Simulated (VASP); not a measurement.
The system is Na.

```
CELL_PARAMETERS angstrom
-4.23301 4.23301 4.23301
4.23301 -4.23301 4.23301
4.23301 4.23301 -4.23301
ATOMIC_POSITIONS crystal
Na 0.50000 0.00000 0.45133
Na 0.45133 0.50000 0.00000
Na 0.00000 0.95133 0.50000
Na 0.95133 0.50000 0.00000
Na 0.00000 0.45133 0.50000
Na 0.50000 0.00000 0.95133
Na 0.54867 0.54867 0.54867
Na 0.04867 0.04867 0.04867
```

- Program: VASP 6.6.1
- Task: relaxation of cell and atoms
- Functional: PBEsol
- Potentials or basis: VASP PAW PBE potentials, release 64 (Na_pv)
- Cutoff: 600 eV
- k mesh: 6 × 6 × 6
- Occupations: gaussian, width 0.1 eV
- Spin: no spin polarisation

At the start: pressure -0.3 GPa; volume 37.92 Å³/atom.

Question: Where does the relaxation end?

Answer: Over 13 steps the energy falls by 7.0 meV/atom and the volume is 36.27 Å³/atom (-4.4 %); space group I-43d (No. 220, to 0.1 Å) before, Im-3m (No. 229, to 0.1 Å).

Step by step:
```
step  energy change (eV)  largest force (eV/Å)  pressure (GPa)  volume (Å³)
   1              0.0000                0.0361           -0.28       303.40
   2             -0.0050                0.0367           -0.22       300.52
   3             -0.0127                0.0383           -0.02       292.01
   4             -0.0129                0.0385            0.05       289.75
   5             -0.0129                0.0386            0.03       290.28
   6             -0.0140                0.0377            0.04       290.24
   7             -0.0171                0.0351            0.03       290.12
   8             -0.0227                0.0311            0.03       289.89
   9             -0.0325                0.0249            0.04       289.42
  10             -0.0457                0.0149            0.05       288.49
  11             -0.0549                0.0000            0.10       286.63
  12             -0.0035                0.0016           -0.58       316.76
  13             -0.0558                0.0000           -0.01       290.19
```

Final structure:
```yaml
crystal:
  lattice:
    - [-4.17071, 4.17071, 4.17071]
    - [4.17071, -4.17071, 4.17071]
    - [4.17071, 4.17071, -4.17071]
  atoms:
    - { symbol: Na, position: [0.50000, 0.00000, 0.49984] }
    - { symbol: Na, position: [0.49984, 0.50000, 0.00000] }
    - { symbol: Na, position: [0.00000, 0.99984, 0.50000] }
    - { symbol: Na, position: [0.99984, 0.50000, 0.00000] }
    - { symbol: Na, position: [0.00000, 0.49984, 0.50000] }
    - { symbol: Na, position: [0.50000, 0.00000, 0.99984] }
    - { symbol: Na, position: [0.50016, 0.50016, 0.50016] }
    - { symbol: Na, position: [0.00016, 0.00016, 0.00016] }
```

Caveat: the PAW data sets were made with another functional, which shifts forces and pressure a little.

The PBEsol cell relaxation behind this (8 atoms in its input) took 13 min on one MPI rank of Intel Xeon 6975P-C (Granite Rapids). Command: `mpirun -np 1 vasp_std > vasp.out`. The host was shared, so the time is rough.
